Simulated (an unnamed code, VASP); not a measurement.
## One calculation of Al2Ga3As5, two programs

```xyz
10
Lattice="-2.0317 2.0317 14.3081 2.0317 -2.0317 14.3081 2.0317 2.0317 -14.3081" Properties=species:S:1:pos:R:3 pbc="T T T"
Al    0.0000    0.0000    5.7274
Al    0.0000    0.0000   22.8888
Ga    0.0000    0.0000    0.0000
Ga    0.0000    0.0000   17.1747
Ga    0.0000    0.0000   11.4415
As    0.0000    2.0317    1.4332
As    2.0317    0.0000    4.3060
As    0.0000    2.0317    7.1540
As    2.0317    0.0000   10.0021
As    0.0000    2.0317   12.8749
```

Alike in both runs: functional PBE; k mesh 6 × 6 × 6; occupations gaussian, width 0.1 eV; no spin polarisation.

The unnamed code relaxed the structure, and its values are those at the end. VASP's run is a single point on that final structure, the one shown.

|  | VASP | unnamed code |
| --- | --- | --- |
| version | VASP 6.6.1 | unnamed code |
| potentials or method | VASP PAW PBE potentials, release 64 (Al, Ga_d, As) | scalar-relativistic, plane waves, PAW |
| plane-wave cutoff (eV) | 520 | 420 |
| valence electrons in the cell | 70 | 120 |

The unnamed code gave:

| Property | Result |
| --- | --- |
| gap on the k mesh at the Fermi level (eV) | 0.74 |
| least direct gap on the mesh (eV) | 0.74 |
| pressure (GPa) | 0.0 |

Task: Estimate VASP's values.

Result: gap on the k mesh at the Fermi level (eV): 0.74; least direct gap on the mesh (eV): 0.74; pressure (GPa): 0.2.

The functional is the same, so the differences come from potentials, cutoffs and numerics. VASP's potentials hold 70 valence electrons a cell and the unnamed code's 120, so a difference there can come from the potentials and not from the codes.

Cost of the runs:

- unnamed code: 175 s of wall time on 4 threads of an AMD EPYC (Zen 3), started by `dft run input.yaml --threads 4 --pin off --max-ram 8192MiB --backend cpu --events-out ev --progress --plain --runs-dir out`.

Each time is that of a single run on a shared host, so it is rough. The unnamed code's time covers its whole relaxation, of 6 steps. The unnamed code was a development build.
